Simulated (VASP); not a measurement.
# Cd8H (R-3m) in VASP: a series of runs

Cd8H is run at these levels: PBE; tasks: single point.

Everything below comes from runs of VASP 6.6.1. Logs are shortened: lines on timing, memory, paths and dates and some standing lists are left out, and cuts for length are marked.

## Step 1: The cell of the first run

It takes space group R-3m (No. 166, trigonal). The conventional cell has a = 6.731 Å, b = 6.731 Å, c = 14.508 Å, α = 90.00°, β = 90.00°, γ = 120.00°. Within 4.1 Å of Cd (site symmetry 3m) lie 12 Cd at 3.09 to 3.37 Å and 4 H at 3.63 to 4.07 Å. Within 3.5 Å of Cd (site symmetry m) lie 1 H at 2.33 Å and 12 Cd at 3.05 to 3.43 Å. Within 3.1 Å of H (site symmetry -3m) lie 6 Cd at 2.33 Å.

## Step 2: Single point, PBE

Contents of INCAR:

```
SYSTEM = Cd8H
PREC = Accurate
ENCUT = 520
EDIFF = 1E-6
ISMEAR = 0
SIGMA = 0.1
LREAL = .False.
LASPH = .True.
NELM = 100
ALGO = Normal
ISIF = 2
LWAVE = .False.
LCHARG = .False.
GGA = PE
NBANDS = 58
```

Contents of KPOINTS:

```
regular mesh
0
Gamma
  6 6 6
  0 0 0
```

Contents of POSCAR:

```
Cd8H
1.0
    3.3656534390      1.9431609190      4.8359166876
   -3.3656534390      1.9431609190      4.8359166876
    0.0000000000     -3.8863218380      4.8359166876
Cd H
8 1
Direct
   -0.0004388179     -0.0004388179     -0.0004388179
   -0.0047734753     -0.0047734753      0.5053532795
   -0.0047734753      0.5053532795     -0.0047734753
   -0.0053532795      0.5047734753      0.5047734753
    0.5053532795     -0.0047734753     -0.0047734753
    0.5047734753     -0.0053532795      0.5047734753
    0.5047734753      0.5047734753     -0.0053532795
    0.5004388179      0.5004388179      0.5004388179
    0.2500000000      0.2500000000      0.2500000000
```

Potentials or basis: VASP PAW PBE potentials, release 64 (Cd, H).

On the command line:

```bash
$ cat potpaw_PBE.64/Cd/POTCAR potpaw_PBE.64/H/POTCAR > POTCAR
$ mpirun -np 1 vasp_std > vasp.out
```

OUTCAR:

```text
SYSTEM = Cd8H
   PREC = Accurate
   ENCUT = 520
   EDIFF = 1E-6
   ISMEAR = 0
   LREAL = .False.
   LASPH = .True.
   NELM = 100
   ISIF = 2
   GGA = PE

 ion  position               nearest neighbor table
   1  1.000  1.000  1.000-   2 3.09   3 3.09   5 3.09   2 3.12   5 3.12   3 3.12   6 3.37   4 3.37
                             6 3.37   4 3.37   7 3.37   7 3.37
   2  0.995  0.995  0.505-   9 2.33   6 3.05   4 3.05   1 3.09   1 3.12   4 3.16   6 3.16   5 3.30
                             3 3.30   8 3.37   8 3.37   3 3.43   5 3.43
   3  0.995  0.505  0.995-   9 2.33   4 3.05   7 3.05   1 3.09   1 3.12   4 3.16   7 3.16   2 3.30
                             5 3.30   8 3.37   8 3.37   2 3.43   5 3.43
   4  0.995  0.505  0.505-   9 2.33   3 3.05   2 3.05   8 3.09   8 3.12   3 3.16   2 3.16   7 3.30
                             6 3.30   1 3.37   1 3.37   7 3.43   6 3.43
   5  0.505  0.995  0.995-   9 2.33   6 3.05   7 3.05   1 3.09   1 3.12   6 3.16   7 3.16   2 3.30
                             3 3.30   8 3.37   8 3.37   2 3.43   3 3.43
   6  0.505  0.995  0.505-   9 2.33   5 3.05   2 3.05   8 3.09   8 3.12   5 3.16   2 3.16   7 3.30
                             4 3.30   1 3.37   1 3.37   7 3.43   4 3.43
   7  0.505  0.505  0.995-   9 2.33   5 3.05   3 3.05   8 3.09   8 3.12   5 3.16   3 3.16   4 3.30
                             6 3.30   1 3.37   1 3.37   6 3.43   4 3.43
   8  0.500  0.500  0.500-   7 3.09   6 3.09   4 3.09   7 3.12   6 3.12   4 3.12   5 3.37   3 3.37
                             3 3.37   5 3.37   2 3.37   2 3.37
   9  0.250  0.250  0.250-   2 2.33   7 2.33   4 2.33   5 2.33   6 2.33   3 2.33

  LATTYP: Found a trigonal (rhomboedric) cell.
 ALAT       =     6.2039977142
 COS(alpha) =     0.4113928589

  Lattice vectors:

 A1 = (   3.3656534390,   1.9431609190,   4.8359166876)
 A2 = (  -3.3656534390,   1.9431609190,   4.8359166876)
 A3 = (   0.0000000000,  -3.8863218380,   4.8359166876)

Analysis of symmetry for initial positions (statically):
=====================================================================
 Subroutine PRICEL returns:
 Original cell was already a primitive cell.

 Routine SETGRP: Setting up the symmetry group for a
 trigonal (rhombohedral) supercell.

 Subroutine GETGRP returns: Found 12 space group operations
 (whereof  6 operations were pure point group operations)
 out of a pool of 12 trial point group operations.

The static configuration has the point symmetry C_3v.
 The point group associated with its full space group is D_3d.

Analysis of symmetry for dynamics (positions and initial velocities):
=====================================================================
 Subroutine PRICEL returns:
 Original cell was already a primitive cell.

 Routine SETGRP: Setting up the symmetry group for a
 trigonal (rhombohedral) supercell.

 Subroutine GETGRP returns: Found 12 space group operations
 (whereof  6 operations were pure point group operations)
 out of a pool of 12 trial point group operations.

The dynamic configuration has the point symmetry C_3v.
 The point group associated with its full space group is D_3d.

 Subroutine INISYM returns: Found 12 space group operations
 (whereof  6 operations are pure point group operations),
 and found     1 'primitive' translations

----------------------------------------------------------------------------------------

                                     Primitive cell

  volume of cell :     189.7616

  direct lattice vectors                    reciprocal lattice vectors
     3.365653439  1.943160919  4.835916688     0.148559562  0.085770903  0.068928676
    -3.365653439  1.943160919  4.835916688    -0.148559562  0.085770903  0.068928676
     0.000000000 -3.886321838  4.835916688     0.000000000 -0.171541806  0.068928676

  length of vectors
     6.203997714  6.203997714  6.203997714     0.184872263  0.184872263  0.184872263

  position of ions in fractional coordinates (direct lattice)
     0.999561182  0.999561182  0.999561182
     0.995226525  0.995226525  0.505353279
     0.995226525  0.505353279  0.995226525
     0.994646721  0.504773475  0.504773475
     0.505353279  0.995226525  0.995226525
     0.504773475  0.994646721  0.504773475
     0.504773475  0.504773475  0.994646721
     0.500438818  0.500438818  0.500438818
     0.250000000  0.250000000  0.250000000

  ion indices of the primitive-cell ions
   primitive index   ion index
                 1           1
                 2           2
                 3           3
                 4           4
                 5           5
                 6           6
                 7           7
                 8           8
                 9           9

----------------------------------------------------------------------------------------

 KPOINTS: regular mesh

Automatic generation of k-mesh.
 Grid dimensions read from file:
 generate k-points for:    6    6    6

 Generating k-lattice:

  Cartesian coordinates                     Fractional coordinates (reciprocal lattice)
     0.024759927  0.014295150  0.011488113     0.166666667  0.000000000  0.000000000
    -0.024759927  0.014295150  0.011488113     0.000000000  0.166666667  0.000000000
     0.000000000 -0.028590301  0.011488113     0.000000000  0.000000000  0.166666667

  Length of vectors
     0.030812044  0.030812044  0.030812044

  Shift w.r.t. Gamma in fractional coordinates (k-lattice)
     0.000000000  0.000000000  0.000000000

 Subroutine IBZKPT returns following result:
 ===========================================

 Found     32 irreducible k-points:

 Following reciprocal coordinates:
            Coordinates               Weight
  0.000000  0.000000  0.000000      1.000000
  0.166667  0.000000  0.000000      6.000000
  0.333333  0.000000 -0.000000      6.000000
  0.500000  0.000000 -0.000000      3.000000
  0.166667  0.166667  0.000000      6.000000
  0.333333  0.166667 -0.000000     12.000000
[... 16 lines left out ...]
  0.500000  0.500000  0.166667      6.000000
 -0.333333  0.500000  0.166667     12.000000
 [... further k-points ...]
   k-points           NKPTS =     32   k-points in BZ     NKDIM =     32   number of bands    NBANDS=     58
   number of dos      NEDOS =    301   number of ions     NIONS =      9
   total plane-waves  NPLWV = 110592
   dimension x,y,z NGX =    48 NGY =   48 NGZ =   48
   dimension x,y,z NGXF=    96 NGYF=   96 NGZF=   96
   ions per type =               8   1
   NGX,Y,Z   is equivalent  to a cutoff of  12.86, 12.86, 12.86 a.u.
   NGXF,Y,Z  is equivalent  to a cutoff of  25.72, 25.72, 25.72 a.u.
 SYSTEM =  Cd8H
   PREC   = accura    normal or accurate (medium, high low for compatibility)
   ISTART =      0    job   : 0-new  1-cont  2-samecut
   ICHARG =      2    charge: 1-file 2-atom 10-const
   ISPIN  =      1    spin polarized calculation?
   LNONCOLLINEAR =      F non collinear calculations
   LSORBIT =      F    spin-orbit coupling
   LASPH  =      T    aspherical Exc in radial PAW
   ENCUT  =  520.0 eV  38.22 Ry    6.18 a.u.  11.54 11.54 11.54*2*pi/ulx,y,z
   NELM   =    100;   NELMIN=  2; NELMDL= -5     # of ELM steps
   EDIFF  = 0.1E-05   stopping-criterion for ELM
   LREAL  =      F    real-space projection
   EDIFFG = 0.1E-04   stopping-criterion for IOM
   NSW    =      0    number of steps for IOM
   IBRION =     -1    ionic relax: 0-MD 1-quasi-New 2-CG
   NFREE  =      0    steps in history (QN), initial steepest desc. (CG)
   ISIF   =      2    stress and relaxation
   ISYM   =      2    0-nonsym 1-usesym 2-fastsym
   POTIM  = 0.5000    time-step for ionic-motion
   TEBEG  =    0.0;   TEEND  =   0.0 temperature during run
   PSTRESS=    0.0 pullay stress
   NELECT =      97.0000    total number of electrons
   NUPDOWN=      -1.0000    fix difference up-down
   EMIN   =  10.00;   EMAX   =-10.00  energy-range for DOS
   EFERMI =   0.00;   METHOD = LEGACY
   ISMEAR =     0;   SIGMA  =   0.10  broadening in eV -4-tet -1-fermi 0-gaus
   EFERMI_NEDOS =   21; number of points for ismear=-14 and -15
   IALGO  =     38    algorithm
   IMIX   =      4    mixing-type and parameters
     AMIX     =   0.40;   BMIX     =  1.00
     AMIX_MAG =   1.60;   BMIX_MAG =  1.00
  volume/ion in A,a.u.               =      21.08       142.29
  Fermi-wavevector in a.u.,A,eV,Ry     =   1.308969  2.473593 23.312217  1.713400
  Thomas-Fermi vector in A             =   2.439600
   LORBIT       =      0    0 simple, 1 ext, 2 COOP (PROOUT), +10 PAW based schemes
   GGA     = PE    functional components
   LHFCALC =     F    Hartree Fock is set to
   AEXX    =    0.0000 exact exchange contribution
   IVDW    =     0    specifies the selected vdW correction
   LEPSILON=     F    determine dielectric tensor
   LRPA    =     F    only Hartree local field effects (RPA)
 non-spin polarized calculation
 Gauss-broadening in eV      SIGMA  =   0.10
  energy-cutoff  :      520.00
  volume of cell :      189.76
 maximum number of plane-waves:      5159
 NGX is ok and might be reduce to    48

 number of electron      96.9999991 magnetization

 Free energy of the ion-electron system (eV)
  ---------------------------------------------------
  ext. energy  EPLUGINS =         0.00000000
  ---------------------------------------------------
  free energy    TOTEN  =        -8.09243776 eV

  energy without entropy =       -8.07882023  energy(sigma->0) =       -8.08562899

 E-fermi :   2.3719     XC(G=0): -10.6315

 val. band max:        2.3562842329   @ k =  -0.3333   0.3333   0.3333
 cond. band min:       2.4001281315   @ k =   0.0000   0.0000   0.0000
 fundamental gap:      0.0438438986
 Fermi energy:         2.3718526601

 k-point     1 :       0.0000    0.0000    0.0000
  band No.  band energies     occupation
      1      -7.4046      2.00000
      2      -7.1650      2.00000
      3      -7.1650      2.00000
      4      -7.1476      2.00000
      5      -7.0441      2.00000
      6      -7.0441      2.00000
[... 1453 lines left out ...]
     57       6.9736      0.00000
     58       7.0635      0.00000

 [... further k-points ...]

------------------------ aborting loop because EDIFF is reached ----------------------------------------

  FORCE on cell =-STRESS in cart. coord.  units (eV):
  Direction    XX          YY          ZZ          XY          YZ          ZX
  --------------------------------------------------------------------------------------
  -------------------------------------------------------------------------------------
  Total        0.2549530      0.2549530      0.3074702      0.0000000      0.0000000      0.0000000
  in kB        2.1525958      2.1525958      2.5960046      0.0000000      0.0000000      0.0000000
  external PRESSURE =       2.3003988 kB  Pullay stress =       0.0000000 kB

 VOLUME and BASIS-vectors are now :
 -----------------------------------------------------------------------------
  energy-cutoff  :      520.00
  volume of cell :      189.76
      direct lattice vectors                 reciprocal lattice vectors
     3.365653439  1.943160919  4.835916688     0.148559562  0.085770903  0.068928676
    -3.365653439  1.943160919  4.835916688    -0.148559562  0.085770903  0.068928676
     0.000000000 -3.886321838  4.835916688     0.000000000 -0.171541806  0.068928676

 POSITION                                       TOTAL-FORCE (eV/Angst)
 -----------------------------------------------------------------------------------
      0.00000      0.00000     14.50138        -0.000000      0.000000     -0.003166
      0.00000      1.90381     12.06951        -0.000000      0.000544      0.023713
      1.64874     -0.95190     12.06951         0.000471     -0.000272      0.023713
      1.64874      0.95190      9.69211         0.000471      0.000272     -0.023713
     -1.64874     -0.95190     12.06951        -0.000471     -0.000272      0.023713
     -1.64874      0.95190      9.69211        -0.000471      0.000272     -0.023713
      0.00000     -1.90381      9.69211        -0.000000     -0.000544     -0.023713
      0.00000      0.00000      7.26024        -0.000000      0.000000      0.003166
      0.00000      0.00000      3.62694        -0.000000      0.000000      0.000000
 -----------------------------------------------------------------------------------
    total drift:                                0.000000      0.000000     -0.000000

  FREE ENERGIE OF THE ION-ELECTRON SYSTEM (eV)
  ---------------------------------------------------
  free  energy   TOTEN  =        -8.0924377625 eV

  energy  without entropy=       -8.0788202253  energy(sigma->0) =       -8.08562899
```

It took 1.9 min on 1 thread of Intel Xeon 6975P-C (Granite Rapids), shared host; peak memory 0.46 GiB.

What came out:

- Free energy: -8.0924 eV
- Pressure: 0.2 GPa
- Largest force: 0.024 eV/Å
- Band gap on the k mesh: zero (an odd number of electrons rules out a gap without spin polarisation)

Forces on the atoms (eV/Å):
```
Cd   0.000  0.000 -0.003
Cd   0.000  0.001  0.024
Cd   0.000  0.000  0.024
Cd   0.000  0.000 -0.024
Cd   0.000  0.000  0.024
Cd   0.000  0.000 -0.024
Cd   0.000 -0.001 -0.024
Cd   0.000  0.000  0.003
H    0.000  0.000  0.000
```

Levels at points of the mesh, in eV from the Fermi level:
```csv
k point,band 46,band 47,band 48,band 49,band 50,band 51,band 52,band 53
"(0.00, 0.00, 0.00)",-2.00,-1.92,-1.49,-0.67,-0.67,-0.67,0.03,0.34
"(0.50, 0.00, 0.00)",-2.42,-1.93,-1.72,0.16,0.80,0.88,1.03,2.77
"(0.50, 0.50, 0.00)",-3.49,0.46,0.97,1.05,1.51,1.81,2.88,3.03
"(0.50, 0.50, 0.50)",-2.85,-2.82,-2.82,0.56,1.98,2.11,2.11,2.26
```

## Step 3: Single point, PBE

INCAR, as its differences from that of step 2:

```diff
@@ -9,3 +9,3 @@
 NELM = 100
-ALGO = Normal
+ALGO = Fast
 ISIF = 2
```

KPOINTS is that of step 2.

POSCAR is that of step 2.

Potentials or basis: VASP PAW PBE potentials, release 64 (Cd, H).

On the command line:

```bash
$ cat potpaw_PBE.64/Cd/POTCAR potpaw_PBE.64/H/POTCAR > POTCAR
$ mpirun -np 1 vasp_std > vasp.out
```

Wall time 8.5 min (1 thread of Oxide Virtual Turin-like, shared host); peak memory 0.43 GiB.

Results (log left out):

```
Free energy            : -8.0924 eV
Pressure               : 0.2 GPa
Largest force          : 0.024 eV/Å
Band gap on the k mesh : zero (an odd number of electrons rules out a gap without spin polarisation)
```

Forces in eV/Å, atoms in the order of the input:
```
Cd   0.000  0.000 -0.003
Cd   0.000  0.000  0.024
Cd   0.000  0.000  0.024
Cd   0.000  0.000 -0.024
Cd   0.000  0.000  0.024
Cd   0.000  0.000 -0.024
Cd   0.000  0.000 -0.024
Cd   0.000  0.000  0.003
H    0.000  0.000  0.000
```

Levels at points of the mesh, in eV from the Fermi level:
```tsv
k point	band 46	band 47	band 48	band 49	band 50	band 51	band 52	band 53
(0.00, 0.00, 0.00)	-2.00	-1.92	-1.49	-0.67	-0.67	-0.67	0.03	0.34
(0.50, 0.00, 0.00)	-2.42	-1.93	-1.72	0.16	0.80	0.88	1.03	2.77
(0.50, 0.50, 0.00)	-3.49	0.46	0.97	1.05	1.51	1.81	2.88	3.03
(0.50, 0.50, 0.50)	-2.86	-2.82	-2.82	0.56	1.98	2.11	2.11	2.26
```

The gap in the log of VASP goes by the Fermi energy; the results here count the filled bands.